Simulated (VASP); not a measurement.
Wanted: the native input for a VASP 6.6.1 run.

* Task: single point
* Functional: PBE
* Potentials or basis: VASP PAW PBE potentials, release 64 (Na_pv, Cl)
* Cutoff: 500 eV
* k mesh: 10 × 10 × 10
* Occupations: gaussian, width 0.05 eV
* Spin: no spin polarisation
* Dipole correction: no
* Further INCAR settings: ALGO = Normal; EDIFF = 1e-06; NBANDS = 14

The structure of NaCl lies in POSCAR:

```
NaCl
1.0
    0.0000000000      2.8479479696      2.8479479696
    2.8479479696      0.0000000000      2.8479479696
    2.8479479696      2.8479479696      0.0000000000
Na Cl
1 1
Direct
    0.0000000000      0.0000000000      0.0000000000
    0.5000000000      0.5000000000      0.5000000000
```

One way to write it, as run:

INCAR

```
SYSTEM = NaCl
ALGO     = Normal         ! electronic algorithm
EDIFF    = 1E-6           ! SCF threshold, eV
ENCUT    = 500            ! plane-wave cutoff, eV
GGA      = PE             ! functional
GGA_COMPAT= .False.      
ISIF     = 2              ! what is computed and relaxed
ISMEAR   = 0              ! smearing method
LASPH    = .True.         ! aspherical terms in the spheres
LCHARG   = .False.        ! write CHGCAR
LREAL    = .False.        ! projectors in reciprocal space
LWAVE    = .False.        ! write WAVECAR
NBANDS   = 14             ! bands
NELM     = 120            ! most SCF steps
PREC     = Accurate       ! precision mode
SIGMA    = 0.05           ! smearing width, eV
```

KPOINTS

```
k-points
0
Gamma
  10 10 10
  0 0 0
```

Potentials or basis: VASP PAW PBE potentials, release 64 (Na_pv, Cl).

Command:

```bash
$ cat potpaw_PBE.64/Na_pv/POTCAR potpaw_PBE.64/Cl/POTCAR > POTCAR
$ mpirun -np 1 vasp_std > vasp.out
```

Results of the run:

```
Pressure               : 0.0 GPa
Band gap on the k mesh : 4.99 eV
```

It took 28 s on 1 thread of Intel Xeon 8481C, on a shared host, peak memory 0.17 GiB.
